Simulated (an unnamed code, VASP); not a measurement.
One calculation of CdSe, two programs

INCAR

```
PREC = Accurate
ENCUT = 600
EDIFF = 1E-7
ISMEAR = 1
SIGMA = 0.15
LREAL = False
LASPH = True
NELM = 150
ALGO = Normal
ISIF = 3
LWAVE = False
LCHARG = False
LNONCOLLINEAR = True
MAGMOM = 0 0 0 0 0 0
LORBIT = 11
LSORBIT = True
GGA_COMPAT = False
LORBMOM = True
GGA = PE
IVDW = 13
IBRION = 2
NSW = 80
EDIFFG = -0.005
KPAR = 4
```

The input KPOINTS:

```
Automatic mesh
0
Gamma
  6 6 6
```

The input POSCAR:

```
CdSe
1.0
    0.0000000000      2.8739580000      2.8739580000
    2.8739580000      0.0000000000      2.8739580000
    2.8739580000      2.8739580000      0.0000000000
Cd Se
1 1
Direct
    0.0114010000     -0.0144420000      0.0022340000
    0.4819360000      0.5145990000      0.4994520000
```

input.yaml

```yaml
crystal:
  lattice:
    - [0.0, 2.873958, 2.873958]
    - [2.873958, 0.0, 2.873958]
    - [2.873958, 2.873958, 0.0]
  atoms:
    - { symbol: Cd, position: [0.011401, -0.014442, 0.002234] }
    - { symbol: Se, position: [0.481936, 0.514599, 0.499452] }
kpoints:
  mp_grid: { grid: [6, 6, 6] }
scf:
  occupations: { method: methfessel_paxton, width: 0.15 }
hamiltonian:
  xc: pbe
  dispersion: d4
  pseudopotentials: { kind: all_electron, lapw: { basis_error: 0.0005 } }
magnetization:
  noncollinear: true
  spin_orbit: true
output:
  forces: true
  stress: true
relax:
  f_tol: 0.005
  max_steps: 60
  cell: {}
```

Change from the starting cell: atoms moved at random, drawn with an rms of 0.05 Å.

Alike in both runs: task relaxation of cell and atoms; functional PBE; dispersion D4; k mesh 6 × 6 × 6; occupations methfessel-paxton of order 1, width 0.15 eV; non-collinear spin, spin-orbit coupling.

|  | VASP | unnamed code |
| --- | --- | --- |
| version | VASP 6.6.1 | unnamed code |
| potentials or method | VASP PAW PBE potentials, release 64 (Cd, Se), cutoff 600 eV | all-electron LAPW, relativistic spinors |

```tsv
	VASP	unnamed code	unnamed code less VASP
relaxed volume (Å³/atom)	22.76	22.64	-0.120
relaxed length of the cell vector where the two differ most in proportion (Å)	4.010	4.001	-0.0084
```

The unnamed code ran all-electron here, and VASP with PAW potentials.

Run times:

|  | VASP | unnamed code |
| --- | --- | --- |
| wall time | not given | 14 min |
| run on | 4 cores (one MPI rank each) | 1 thread |
| processor | virtual AMD Turin | Intel Xeon Platinum 8375C (Ice Lake) |
| launch command | `mpirun -np 4 vasp_ncl > vasp.out` | `dft run input.yaml --threads 1 --pin off --max-ram 2560MiB --backend cpu --events-out ev --progress --plain --runs-dir out` |

Each time is that of a single run on a host shared with other jobs, which can slow it. The unnamed code's time covers its whole relaxation, of 5 steps. The unnamed code was a development build.
